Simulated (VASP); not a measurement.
A run of VASP 6.6.1:

The input POSCAR:

```
TaN
1.0
    2.7323076900      0.0000000000      0.0000000000
    0.0000000000      2.7323076900      0.0000000000
    0.0000000000      0.0000000000      2.7323076900
Ta N
1 1
Direct
    0.0000000000      0.0000000000      0.0000000000
    0.5000000000      0.5000000000      0.5000000000
```

The input INCAR.step1:

```
SYSTEM = TaN
PREC     = Accurate       ! precision mode
ENCUT    = 770            ! plane-wave cutoff, eV
ISMEAR   = 0              ! smearing method
SIGMA    = 0.05           ! smearing width, eV
LREAL    = .False.        ! projectors in reciprocal space
LASPH    = .True.         ! aspherical terms in the spheres
NELM     = 200            ! most SCF steps
ISPIN    = 2              ! spin polarisation
MAGMOM   = -0.12 -0.01    ! initial moments
LMAXMIX  = 4              ! l up to which the mixer works
LDAU     = .True.         ! DFT+U
LDAUTYPE = 2            
LDAUL    = 2 -1           ! shell
LDAUU    = 1 0            ! U, eV
LDAUJ    = 0 0          
NBANDS   = 20             ! bands
GGA      = PE             ! functional
ALGO     = Normal         ! electronic algorithm
EDIFF    = 1E-5           ! SCF threshold, eV
LWAVE    = .True.         ! write WAVECAR
LCHARG   = .False.        ! write CHGCAR
GGA_COMPAT= .False.
```

INCAR.step2

```
SYSTEM = TaN
PREC     = Accurate       ! precision mode
ENCUT    = 770            ! plane-wave cutoff, eV
EDIFF    = 1E-6           ! SCF threshold, eV
ISMEAR   = 0              ! smearing method
SIGMA    = 0.05           ! smearing width, eV
LREAL    = .False.        ! projectors in reciprocal space
LASPH    = .True.         ! aspherical terms in the spheres
NELM     = 200            ! most SCF steps
ALGO     = Normal         ! electronic algorithm
ISIF     = 2              ! what is computed and relaxed
LWAVE    = .False.        ! write WAVECAR
LCHARG   = .False.        ! write CHGCAR
ISPIN    = 2              ! spin polarisation
MAGMOM   = -0.12 -0.01    ! initial moments
LORBIT   = 11             ! projections on sites
LMAXMIX  = 4              ! l up to which the mixer works
LDAU     = .True.         ! DFT+U
LDAUTYPE = 2            
LDAUL    = 2 -1           ! shell
LDAUU    = 1 0            ! U, eV
LDAUJ    = 0 0          
LDAUPRINT= 1            
METAGGA  = R2SCAN         ! meta-GGA
LMIXTAU  = .True.       
NBANDS   = 20             ! bands
ISTART   = 1            
GGA_COMPAT= .False.
```

File KPOINTS:

```
Automatic mesh
0
Gamma
  7 7 7
  0 0 0
```

Potentials or basis: VASP PAW PBE potentials, release 64 (Ta_sv_GW, N).

Command:

```sh
$ cat potpaw_PBE.64/Ta_sv_GW/POTCAR potpaw_PBE.64/N/POTCAR > POTCAR
$ cp INCAR.step1 INCAR
$ mpirun -np 1 vasp_std > vasp.out
$ cp INCAR.step2 INCAR
$ mpirun -np 1 vasp_std > vasp.out
```

Hardware: 1 thread of AMD EPYC 7R13 Processor (Zen 3), with other jobs on the host.

Problem. Estimate the wall time of this run.

Solution. It took 93 s on 1 thread of AMD EPYC 7R13 Processor (Zen 3) (shared host), peak memory 0.18 GiB. Counts: k points 20.
